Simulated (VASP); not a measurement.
# FeO (I4/mmm) in VASP: further runs, part 2 of 2

VASP 6.6.1. The steps go on from the part before.

## (3) Elastic constants, PBEsol, collinear spin, ferromagnetic start

The input, INCAR:

```
PREC     = Accurate       # precision mode
ENCUT    = 600            # plane-wave cutoff, eV
EDIFF    = 1E-8           # SCF threshold, eV
ISMEAR   = -1             # smearing method
SIGMA    = 0.05           # smearing width, eV
LREAL    = F              # projectors in reciprocal space
LASPH    = T              # aspherical terms in the spheres
NELM     = 150            # most SCF steps
ALGO     = Normal         # electronic algorithm
ISIF     = 3              # what is computed and relaxed
LWAVE    = F              # write WAVECAR
LCHARG   = F              # write CHGCAR
ISPIN    = 2              # spin polarisation
MAGMOM   = 3 0            # initial moments
LORBIT   = 11             # projections on sites
LMAXMIX  = 4              # l up to which the mixer works
GGA      = PS             # functional
NBANDS   = 18             # bands
IBRION   = 6              # ionic algorithm
NFREE    = 2            
POTIM    = 0.015          # step
NSW      = 1              # ionic steps
```

The input, KPOINTS:

```
regular mesh
0
Gamma
  10 10 10
```

The input, POSCAR:

```
FeO
1.0
   -1.6021034130      1.6021034130      2.0833922500
    1.6021034130     -1.6021034130      2.0833922500
    1.6021034130      1.6021034130     -2.0833922500
Fe O
1 1
Direct
    0.0000000000      0.0000000000      0.0000000000
    0.5000000000      0.5000000000      0.0000000000
```

Potentials or basis: VASP PAW PBE potentials, release 64 (Fe, O).

Command:

```console
$ cat potpaw_PBE.64/Fe/POTCAR potpaw_PBE.64/O/POTCAR > POTCAR
$ mpirun -np 1 vasp_std > vasp.out
```

OUTCAR:

```text
PREC = Accurate
   ENCUT = 600
   EDIFF = 1E-8
   ISMEAR = -1
   LREAL = F
   LASPH = T
   NELM = 150
   ISIF = 3
   ISPIN = 2
   LORBIT = 11
   GGA = PS
   IBRION = 6
   NFREE = 2
   POTIM = 0.015
   NSW = 1

 ion  position               nearest neighbor table
   1  0.000  0.000  0.000-   2 2.08   2 2.08   2 2.27   2 2.27   2 2.27   2 2.27
   2  0.500  0.500  0.000-   1 2.08   1 2.08   1 2.27   1 2.27   1 2.27   1 2.27

  LATTYP: Found a body centered tetragonal cell.
[... 1509 lines left out ...]
 --------------------------------------------------------------------------------
 XX           0.0000      0.0000      0.0000      0.0000      0.0000      0.0000
 YY           0.0000      0.0000      0.0000      0.0000      0.0000      0.0000
 ZZ           0.0000      0.0000      0.0000      0.0000      0.0000      0.0000
 XY           0.0000      0.0000      0.0000      0.0000      0.0000      0.0000
 YZ           0.0000      0.0000      0.0000      0.0000      0.0000      0.0000
 ZX           0.0000      0.0000      0.0000      0.0000      0.0000      0.0000
 --------------------------------------------------------------------------------

 TOTAL ELASTIC MODULI (kBar)
 Direction    XX          YY          ZZ          XY          YZ          ZX
 --------------------------------------------------------------------------------
 XX        1214.6734    865.0731   1537.1681      0.0000     -0.0000      0.0000
 YY         865.0731   1214.6734   1537.1681      0.0000      0.0000      0.0000
 ZZ        1537.1681   1537.1681   2713.2684      0.0000      0.0000      0.0000
 XY           0.0000      0.0000      0.0000    133.2308     -0.0000      0.0000
 YZ          -0.0000      0.0000      0.0000     -0.0000    449.9377      0.0000
 ZX           0.0000      0.0000      0.0000      0.0000      0.0000    449.8970
 --------------------------------------------------------------------------------

 total charge

# of ion       s       p       d       tot
------------------------------------------
    1        0.283   0.331   6.051   6.665
    2        1.549   3.387   0.000   4.936
--------------------------------------------------
tot          1.832   3.718   6.051  11.601

 magnetization (x)

# of ion       s       p       d       tot
------------------------------------------
    1        0.029   0.019   3.563   3.611
    2        0.027   0.270   0.000   0.297
--------------------------------------------------
tot          0.056   0.289   3.563   3.908
```

OSZICAR:

```text
N       E                     dE             d eps       ncg     rms          rms(c)
DAV:   1     0.766098891893E+02    0.76610E+02   -0.72705E+03  7776   0.993E+02
DAV:   2    -0.125774975088E+02   -0.89187E+02   -0.75566E+02  7620   0.217E+02
DAV:   3    -0.181465764415E+02   -0.55691E+01   -0.53676E+01  8538   0.577E+01
[... 283 lines left out ...]
DAV:   5    -0.157194875812E+02   -0.13501E-04   -0.26796E-05  8482   0.376E-02    0.128E-02
DAV:   6    -0.157194870251E+02    0.55608E-06   -0.66249E-07  8934   0.826E-03    0.768E-03
DAV:   7    -0.157194870384E+02   -0.13252E-07   -0.69390E-07  8628   0.783E-03    0.140E-03
DAV:   8    -0.157194870631E+02   -0.24758E-07   -0.15660E-07  8206   0.285E-03    0.848E-04
DAV:   9    -0.157194870607E+02    0.24920E-08   -0.28650E-09  4100   0.425E-04
  21 F= -.15719487E+02 E0= -.15713114E+02  d E =-.127464E-01  mag=     4.0017
```

stdout:

```text
POSCAR found type information on POSCAR FeO
 POSCAR found :  2 types and       2 ions
 scaLAPACK will be used
 -----------------------------------------------------------------------------
|                                                                             |
|                                                                             |
|     You enforced a specific xc type in the INCAR file but a different       |
|     I HOPE YOU KNOW WHAT YOU ARE DOING!                                     |
[... 40 lines left out ...]
 Finite differences progress:
 bond charge predicted
 Finite differences progress:
 bond charge predicted
 Finite differences progress:
 bond charge predicted
 Finite differences progress:
 bond charge predicted
 Finite differences progress:
 bond charge predicted
 Finite differences progress:
 bond charge predicted
 Finite differences progress:
```

It took 65 min on 1 thread of Oxide Virtual Turin-like, shared host; peak memory 0.47 GiB.

What came out:

```
Net moment                                              : 4.00 μB per cell
Site moments                                            : Fe +3.61; O +0.30 μB
Valence electrons inside the program's atomic spheres   : Fe 6.67; O 4.94
Voigt bulk modulus                                      : 129 GPa
Highest phonon frequency at Γ, LO-TO splitting left out : 329 cm⁻¹
Most unstable mode                                      : 64i cm⁻¹
```

Phonon frequencies in cm⁻¹ (negative: imaginary):
| q point | frequencies |
| --- | --- |
| (0.000, 0.000, 0.000) | -64 -64 0 1 1 329 |

Elastic tensor in Voigt notation (GPa, in the Cartesian axes of the cell as first typed):
```
104  69 138   0   0   0
 69 104 138   0   0   0
138 138 258   0   0   0
  0   0   0  45   0   0
  0   0   0   0  45   0
  0   0   0   0   0  13
```

Clamped-ion elastic tensor (GPa):
```
104  69 138   0   0   0
 69 104 138   0   0   0
138 138 258   0   0   0
  0   0   0  45   0   0
  0   0   0   0  45   0
  0   0   0   0   0  13
```

Pressure term: the pressures along x, y and z are −17.5, −17.5 and −13.5 GPa, from the first "in kB" line of OUTCAR. By the convention of its IBRION = 6 tables, VASP leaves the pressure out of the nine constants of the upper-left block (C11, C12, …, C33). The slopes of stress against strain, which give the moduli and decide stability, include it. So each of those nine had the mean of the pressures along its two axes added, and the others, such as C44, are unchanged. For a stress that isn't hydrostatic this is approximate, and the constants may still be off by about 4 GPa. That makes C11 104 GPa in place of 121, and the Voigt bulk modulus 129 GPa in place of 145. The table in the OUTCAR excerpt is as VASP printed it.

Caveat: the cell is under stress, which shifts elastic constants; some modes are imaginary; the PAW data sets were made with another functional, which shifts forces and pressure a little; a cell with one magnetic atom can't hold antiferromagnetic order, which such compounds often take.
